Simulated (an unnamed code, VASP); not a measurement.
## NaCdBr3 in VASP and in the unnamed code

INCAR

```
  PREC = Accurate
  ENCUT = 520
  EDIFF = 1E-6
  ISMEAR = -1
  SIGMA = 0.02
  LREAL = F
  LASPH = T
  NELM = 100
  ALGO = Normal
  ISIF = 2
  LWAVE = F
  LCHARG = T
  GGA = PE
  LELF = T
  LVHAR = T
  NBANDS = 28
```

File KPOINTS:

```
Automatic mesh
0
Gamma
  6 6 6
```

File POSCAR:

```
NaCdBr3
1.0
    5.4640720555      0.0000000000      0.0000000000
    0.0000000000      5.4640720555      0.0000000000
    0.0000000000      0.0000000000      5.4640720555
Na Cd Br
1 1 3
Direct
    0.0000000000      0.0000000000      0.0000000000
    0.5000000000      0.5000000000      0.5000000000
    0.5000000000      0.5000000000      0.0000000000
    0.5000000000      0.0000000000      0.5000000000
    0.0000000000      0.5000000000      0.5000000000
```

Input for the unnamed code:

```yaml
crystal:
  lattice:
    - [5.4640720555, 0.0, 0.0]
    - [0.0, 5.4640720555, 0.0]
    - [0.0, 0.0, 5.4640720555]
  atoms:
    - { symbol: Na, position: [0.0, 0.0, 0.0] }
    - { symbol: Cd, position: [0.5, 0.5, 0.5] }
    - { symbol: Br, position: [0.5, 0.5, 0.0] }
    - { symbol: Br, position: [0.5, 0.0, 0.5] }
    - { symbol: Br, position: [0.0, 0.5, 0.5] }
kpoints:
  mp_grid: { grid: [6, 6, 6] }
  band_path:
    path: [[0.0, 0.0, 0.0], [0.0, 0.5, 0.0], [0.5, 0.5, 0.0], [0.5, 0.5, 0.5]]
    npoints: 1
hamiltonian:
  xc: pbe
scf:
  occupations: { method: fermi_dirac, width: 0.02 }
  n_extra_bands: 5
output:
  forces: true
  stress: true
  eigenvalues: true
```

Alike in both runs: task single point; functional PBE; k mesh 6 × 6 × 6; occupations fermi-dirac, width 0.02 eV; no spin polarisation.

|  | VASP | unnamed code |
| --- | --- | --- |
| version | VASP 6.6.1 | unnamed code |
| potentials or method | VASP PAW PBE potentials, release 64 (Na_pv, Cd, Br) | plane waves, PAW |
| plane-wave cutoff (eV) | 520 | 420 |
| valence electrons in the cell | 40 | 50 |

```csv
,VASP,unnamed code,unnamed code less VASP
gap on the k mesh at the Fermi level (eV),0.84,0.85,+0.009
pressure (GPa),0.9,0.8,-0.13
```

The functional is the same, so the differences come from potentials, cutoffs and numerics. VASP's potentials hold 40 valence electrons a cell and the unnamed code's 50, so a difference there can come from the potentials and not from the codes.

Run times:

|  | VASP | unnamed code |
| --- | --- | --- |
| wall time | not given | 3.8 s |
| run on | 1 core | 2 threads |
| processor | AMD EPYC 7571 | Arm Neoverse V1 |
| launch command | `mpirun -np 1 vasp_std > vasp.out` | `dft run input.yaml --threads 2 --pin off --max-ram 2211MiB --backend cpu --events-out ev --progress --plain --runs-dir out` |

Each run was timed once on a shared host, so it is rough. A run may also have computed things that aren't shown. The unnamed code was a development build. These times show the scale of the cost.
